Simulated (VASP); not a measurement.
# InSbH2 in VASP: notebook, part 2 of 2

VASP 6.6.1. The steps go on from the part before.

## 5. Single point, PBE+D3(BJ)

File INCAR:

```
SYSTEM = InSbH2
PREC     = Accurate       ! precision mode
ENCUT    = 400            ! plane-wave cutoff, eV
EDIFF    = 1E-6           ! SCF threshold, eV
ISMEAR   = 0              ! smearing method
SIGMA    = 0.05           ! smearing width, eV
LREAL    = .False.        ! projectors in reciprocal space
LASPH    = .True.         ! aspherical terms in the spheres
NELM     = 120            ! most SCF steps
ALGO     = Normal         ! electronic algorithm
ISIF     = 2              ! what is computed and relaxed
LWAVE    = .False.        ! write WAVECAR
LCHARG   = .False.        ! write CHGCAR
LDIPOL   = .True.       
IDIPOL   = 3            
DIPOL    = 0.5 0.5 0.273
GGA      = PE             ! functional
IVDW     = 12             ! dispersion correction
NBANDS   = 18             ! bands
GGA_COMPAT= .False.      
NELMDL   = -8
```

File KPOINTS:

```
regular mesh
0
Gamma
  6 6 1
  0 0 0
```

File POSCAR:

```
InSbH2
1.0
    4.6453219063      0.0000000000      0.0000000000
   -2.3226609532      4.0229667796      0.0000000000
    0.0000000000      0.0000000000     18.7745581424
In Sb H
1 1 2
Direct
    0.3333333333      0.6666666667      0.2543100139
    0.6666666667      0.3333333333      0.2130542817
    0.1142191883      0.5571098425      0.3123673057
   -0.1142191883      0.4428901575      0.3123673057
```

Potentials or basis: VASP PAW PBE potentials, release 64 (In_d, Sb, H).

Command:

```
$ cat potpaw_PBE.64/In_d/POTCAR potpaw_PBE.64/Sb/POTCAR potpaw_PBE.64/H/POTCAR > POTCAR
$ mpirun -np 1 vasp_std > vasp.out
```

OUTCAR:

```text
SYSTEM = InSbH2
   PREC = Accurate
   ENCUT = 400
   EDIFF = 1E-6
   ISMEAR = 0
   LREAL = .False.
   LASPH = .True.
   NELM = 120
   ISIF = 2
   GGA = PE
   IVDW = 12
   NELMDL = -8
 IVDW          = 12

 ion  position               nearest neighbor table
   1  0.333  0.667  0.254-   3 1.40   4 2.10   2 2.79   2 2.79   2 2.79
   2  0.667  0.333  0.213-   4 2.06   1 2.79   1 2.79   1 2.79
   3  0.114  0.557  0.312-   1 1.40
   4  0.886  0.443  0.312-   2 2.06   1 2.10

  LATTYP: Found a hexagonal cell.
 ALAT       =     4.6453219063
 C/A-ratio  =     4.0416054089

  Lattice vectors:

 A1 = (   4.6453219063,   0.0000000000,   0.0000000000)
 A2 = (  -2.3226609532,   4.0229667796,   0.0000000000)
 A3 = (   0.0000000000,   0.0000000000,  18.7745581424)

Analysis of symmetry for initial positions (statically):
=====================================================================
 Subroutine PRICEL returns:
 Original cell was already a primitive cell.

 Routine SETGRP: Setting up the symmetry group for a
 hexagonal supercell.

 Subroutine GETGRP returns: Found  2 space group operations
 (whereof  2 operations were pure point group operations)
 out of a pool of 24 trial point group operations.

The static configuration has the point symmetry C_1h.

Analysis of symmetry for dynamics (positions and initial velocities):
=====================================================================
 Subroutine PRICEL returns:
 Original cell was already a primitive cell.

 Routine SETGRP: Setting up the symmetry group for a
 hexagonal supercell.

 Subroutine GETGRP returns: Found  2 space group operations
 (whereof  2 operations were pure point group operations)
 out of a pool of 24 trial point group operations.

The dynamic configuration has the point symmetry C_1h.

 Subroutine INISYM returns: Found  2 space group operations
 (whereof  2 operations are pure point group operations),
 and found     1 'primitive' translations

----------------------------------------------------------------------------------------

                                     Primitive cell

  volume of cell :     350.8585

  direct lattice vectors                    reciprocal lattice vectors
     4.645321906  0.000000000  0.000000000     0.215270334  0.124286385  0.000000000
    -2.322660953  4.022966780  0.000000000     0.000000000  0.248572771  0.000000000
     0.000000000  0.000000000 18.774558142     0.000000000  0.000000000  0.053263570

  length of vectors
     4.645321906  4.645321906 18.774558142     0.248572771  0.248572771  0.053263570

  position of ions in fractional coordinates (direct lattice)
     0.333333333  0.666666667  0.254310014
     0.666666667  0.333333333  0.213054282
     0.114219188  0.557109842  0.312367306
     0.885780812  0.442890158  0.312367306

  ion indices of the primitive-cell ions
   primitive index   ion index
                 1           1
                 2           2
                 3           3
                 4           4

----------------------------------------------------------------------------------------
[... 35 lines left out ...]
 -0.166667  0.333333  0.000000      2.000000
  0.333333  0.166667  0.000000      4.000000
 -0.166667  0.500000  0.000000      4.000000
  0.500000  0.333333  0.000000      4.000000
  0.333333  0.333333  0.000000      2.000000
   k-points           NKPTS =     13   k-points in BZ     NKDIM =     13   number of bands    NBANDS=     18
   number of dos      NEDOS =    301   number of ions     NIONS =      4
   total plane-waves  NPLWV = 113400
   dimension x,y,z NGX =    30 NGY =   30 NGZ =  126
   dimension x,y,z NGXF=    60 NGYF=   60 NGZF=  252
   ions per type =               1   1   2
   NGX,Y,Z   is equivalent  to a cutoff of  10.74, 10.74, 11.16 a.u.
   NGXF,Y,Z  is equivalent  to a cutoff of  21.47, 21.47, 22.31 a.u.
 SYSTEM =  InSbH2
   PREC   = accura    normal or accurate (medium, high low for compatibility)
   ISTART =      0    job   : 0-new  1-cont  2-samecut
   ICHARG =      2    charge: 1-file 2-atom 10-const
   ISPIN  =      1    spin polarized calculation?
   LNONCOLLINEAR =      F non collinear calculations
   LSORBIT =      F    spin-orbit coupling
   LASPH  =      T    aspherical Exc in radial PAW
   ENCUT  =  400.0 eV  29.40 Ry    5.42 a.u.   7.58  7.58 30.62*2*pi/ulx,y,z
   NELM   =    120;   NELMIN=  2; NELMDL= -8     # of ELM steps
   EDIFF  = 0.1E-05   stopping-criterion for ELM
   LREAL  =      F    real-space projection
   EDIFFG = 0.1E-04   stopping-criterion for IOM
   NSW    =      0    number of steps for IOM
   IBRION =     -1    ionic relax: 0-MD 1-quasi-New 2-CG
   NFREE  =      0    steps in history (QN), initial steepest desc. (CG)
   ISIF   =      2    stress and relaxation
   ISYM   =      2    0-nonsym 1-usesym 2-fastsym
   POTIM  = 0.5000    time-step for ionic-motion
   TEBEG  =    0.0;   TEEND  =   0.0 temperature during run
   PSTRESS=    0.0 pullay stress
   NELECT =      20.0000    total number of electrons
   NUPDOWN=      -1.0000    fix difference up-down
   EMIN   =  10.00;   EMAX   =-10.00  energy-range for DOS
   EFERMI =   0.00;   METHOD = LEGACY
   ISMEAR =     0;   SIGMA  =   0.05  broadening in eV -4-tet -1-fermi 0-gaus
   EFERMI_NEDOS =   21; number of points for ismear=-14 and -15
   IALGO  =     38    algorithm
   IMIX   =      4    mixing-type and parameters
     AMIX     =   0.40;   BMIX     =  1.00
     AMIX_MAG =   1.60;   BMIX_MAG =  1.00
  volume/ion in A,a.u.               =      87.71       591.93
  Fermi-wavevector in a.u.,A,eV,Ry     =   0.630049  1.190620  5.400988  0.396961
  Thomas-Fermi vector in A             =   1.692548
   LORBIT       =      0    0 simple, 1 ext, 2 COOP (PROOUT), +10 PAW based schemes
   GGA     = PE    functional components
   LHFCALC =     F    Hartree Fock is set to
   AEXX    =    0.0000 exact exchange contribution
   IVDW    =    12    specifies the selected vdW correction
   LEPSILON=     F    determine dielectric tensor
   LRPA    =     F    only Hartree local field effects (RPA)
 non-spin polarized calculation
 Gauss-broadening in eV      SIGMA  =   0.05
  energy-cutoff  :      400.00
  volume of cell :      350.86
 maximum number of plane-waves:      6407
   NGX = 15   NGY = 15   NGZ = 61

 dipolmoment           0.000000      0.000000      0.013492 electrons x Angstroem

 number of electron      20.0000007 magnetization

 dipolmoment           0.000000      0.000000     -0.077449 electrons x Angstroem

 Free energy of the ion-electron system (eV)
  ---------------------------------------------------
  ext. energy  EPLUGINS =         0.00000000
  ---------------------------------------------------
  free energy    TOTEN  =        -9.50495469 eV

  energy without entropy =       -9.50495469  energy(sigma->0) =       -9.50495469

 E-fermi :  -2.1032     XC(G=0):  -2.4872

 val. band max:       -2.3663962155   @ k =   0.0000   0.1667   0.0000
 cond. band min:      -1.7668245049   @ k =   0.0000   0.0000   0.0000
 fundamental gap:      0.5995717106
 Fermi energy:        -2.1032102990

 k-point     1 :       0.0000    0.0000    0.0000
  band No.  band energies     occupation
      1     -18.2203      2.00000
      2     -17.3646      2.00000
      3     -17.3374      2.00000
      4     -17.1745      2.00000
      5     -17.1008      2.00000
      6     -13.3262      2.00000
[... 250 lines left out ...]
      5     -17.1038      2.00000
      6     -12.2578      2.00000
[... 10 lines left out ...]
     17       4.1703      0.00000
     18       4.5112      0.00000

------------------------ aborting loop because EDIFF is reached ----------------------------------------

 vacuum level on the upper side and lower side of the slab       (xc-potential included)        -0.460         0.248

 Edisp (eV)   -0.38888

 E8    (eV) :    -0.1806

  FORCE on cell =-STRESS in cart. coord.  units (eV):
  Direction    XX          YY          ZZ          XY          YZ          ZX
  --------------------------------------------------------------------------------------
  -------------------------------------------------------------------------------------
  Total       7.47847     2.70869     8.36528     4.13076    -1.87873    -3.25407
  in kB      34.15007    12.36908    38.19963    18.86289    -8.57914   -14.85956
  external pressure =       28.24 kB  Pullay stress =        0.00 kB

 VOLUME and BASIS-vectors are now :
 -----------------------------------------------------------------------------
  energy-cutoff  :      400.00
  volume of cell :      350.86
      direct lattice vectors                 reciprocal lattice vectors
     4.645321906  0.000000000  0.000000000     0.215270334  0.124286385  0.000000000
    -2.322660953  4.022966780  0.000000000     0.000000000  0.248572771  0.000000000
     0.000000000  0.000000000 18.774558142     0.000000000  0.000000000  0.053263570

 POSITION                                       TOTAL-FORCE (eV/Angst)
 -----------------------------------------------------------------------------------
     -0.00000      2.68198      4.77456         5.559678      3.209882     -6.287951
      2.32266      1.34099      4.00000        -1.504768     -0.868778     -0.886808
     -0.76339      2.24123      5.86456        -2.923456     -1.687858      7.650875
      3.08605      1.78173      5.86456        -1.131454     -0.653245     -0.476116
 -----------------------------------------------------------------------------------
    total drift:                               -0.000031     -0.000086     -0.000537

  FREE ENERGIE OF THE ION-ELECTRON SYSTEM (eV)
  ---------------------------------------------------
  free  energy   TOTEN  =        -9.8938297162 eV

  energy  without entropy=       -9.8938297162  energy(sigma->0) =       -9.89382972

 vacuum level on the upper side and lower side of the slab         1.509         2.233
```

Wall time 2.8 min (1 thread of Intel Xeon (Emerald Rapids), shared host); peak memory 0.35 GiB.

What came out:

* Free energy: -9.8938 eV
* Largest force: 8.986 eV/Å
* Band gap on the k mesh: 0.60 eV (least direct gap 0.76 eV)
* Dispersion energy per atom: -0.097 eV

Forces in eV/Å, atoms in the order of the input:
```
In   5.560  3.210 -6.288
Sb  -1.505 -0.869 -0.887
H   -2.923 -1.688  7.651
H   -1.131 -0.653 -0.476
```

Levels at points of the mesh, in eV from the valence-band top:
| k point | band 6 | band 7 | band 8 | band 9 | band 10 | band 11 | band 12 | band 13 | band 14 | band 15 |
| --- | --- | --- | --- | --- | --- | --- | --- | --- | --- | --- |
| (0.00, 0.00, 0.00) | -10.96 | -7.09 | -1.68 | -0.79 | -0.53 | 0.60 | 2.70 | 3.20 | 3.35 | 3.92 |
| (0.50, 0.00, 0.00) | -9.75 | -8.32 | -3.55 | -1.80 | -1.70 | 1.48 | 2.93 | 5.12 | 5.44 | 5.44 |
| (0.00, 0.50, 0.00) | -10.16 | -7.33 | -4.67 | -1.61 | -0.68 | 0.87 | 2.41 | 4.75 | 4.85 | 5.46 |

Caveat: spin-orbit coupling is left out, which moves the levels of the heavy elements.

## 6. Overview

| cell | gap on the mesh (eV) | largest force (eV/Å) |
| --- | --- | --- |
| as given, atomic positions A | 0.54 | 2.93 |
| as given, atomic positions B | 0.16 | 2.61 |
| as given, atomic positions C | 0.74 | 0.05 |
| as given, atomic positions D | 0.60 | 8.99 |

Alike in all rows: task single point; level PBE+D3(BJ); potentials or basis VASP PAW PBE potentials, release 64 (In_d, Sb, H); no spin polarisation; k mesh 6 × 6 × 1; cutoff (eV) 400; smearing gaussian 0.05 eV.

Caveats: spin-orbit coupling is left out, which moves the levels of the heavy elements.

Absolute energies hang on the potentials; compare differences alone.
